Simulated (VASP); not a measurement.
A run of VASP 6.6.1 is set up as follows.

File INCAR:

```
  ALGO = Fast
  EDIFF = 1E-6
  ENCUT = 520
  GGA = PE
  ISIF = 2
  ISMEAR = 0
  LASPH = T
  LCHARG = F
  LREAL = F
  LWAVE = F
  NBANDS = 30
  NELM = 100
  PREC = Accurate
  SIGMA = 0.05
```

Contents of KPOINTS:

```
k-points
0
Gamma
  8 8 8
```

The input POSCAR:

```
SrAg3
1.0
    4.5708679551      0.0000000000      0.0000000000
    0.0000000000      4.5708679551      0.0000000000
    0.0000000000      0.0000000000      4.5708679551
Sr Ag
1 3
Direct
    0.0000000000      0.0000000000      0.0000000000
    0.0000000000      0.5000000000      0.5000000000
    0.5000000000      0.5000000000      0.0000000000
    0.5262532196      0.0000000000      0.5000000000
```

Potentials or basis: VASP PAW PBE potentials, release 64 (Sr_sv, Ag).

Run with:

```sh
$ cat potpaw_PBE.64/Sr_sv/POTCAR potpaw_PBE.64/Ag/POTCAR > POTCAR
$ mpirun -np 1 vasp_std > vasp.out
```

Estimate the pressure.

0.3 GPa.

Estimate the largest force.

0.284 eV/Å.

Forces in eV/Å, atoms in the order of the input:
```
Sr   0.277  0.000  0.000
Ag   0.001  0.000  0.000
Ag   0.007  0.000  0.000
Ag  -0.284  0.000  0.000
```

Caveat: the cell differs from its parent crystal (atom 4 (Ag) moved 0.12 Å along x).

Run time: the PBE single point behind this (4 atoms in its input) needed 6.4 min of wall time on one MPI rank of Intel Xeon Platinum 8488C (Sapphire Rapids). The host was shared with other jobs.
